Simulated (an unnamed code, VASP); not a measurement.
## Pb: VASP beside the unnamed code

```
Pb
1.0
    -1.97966    1.97966    1.97966
     1.97966   -1.97966    1.97966
     1.97966    1.97966   -1.97966
Pb
1
Cartesian
  0.0000 0.0000 0.0000
```

Alike in both runs: task single point; functional PBE0; k mesh 4 × 4 × 4; occupations fermi-dirac, width 0.05 eV; non-collinear spin, spin-orbit coupling.

```csv
,VASP,unnamed code
version,VASP 6.6.1,unnamed code
potentials or method,"VASP PAW PBE potentials, release 64 (Pb_d)",unnamed-code PAW
plane-wave cutoff (eV),520,420
valence electrons in the cell,14,14
```

The unnamed code gave:

- pressure (GPa): -1.6
- net moment per atom (μB): 0.00

What did VASP give for the same quantities?

Pressure (GPa): -2.0; net moment per atom (μB): 0.13.

The net moments are unlike, so the other rows may belong to different states.

The k mesh is coarse, so the values compare programs but aren't converged.

Cost of the runs:

|  | VASP | unnamed code |
| --- | --- | --- |
| wall time | not given | 29 s |
| run on | 1 core | 2 threads |
| processor | Intel Xeon Platinum 8488C (Sapphire Rapids) | AMD EPYC 7R13 (Zen 3) |
| GPUs | none | 1 NVIDIA H100 GPU |
| launch command | `mpirun -np 1 vasp_ncl > vasp.out` | not recorded |

Each run was timed once on a host shared with other jobs, which can slow it. A run may also have computed things that aren't shown. The unnamed code was a development build. These times show the scale of the cost.
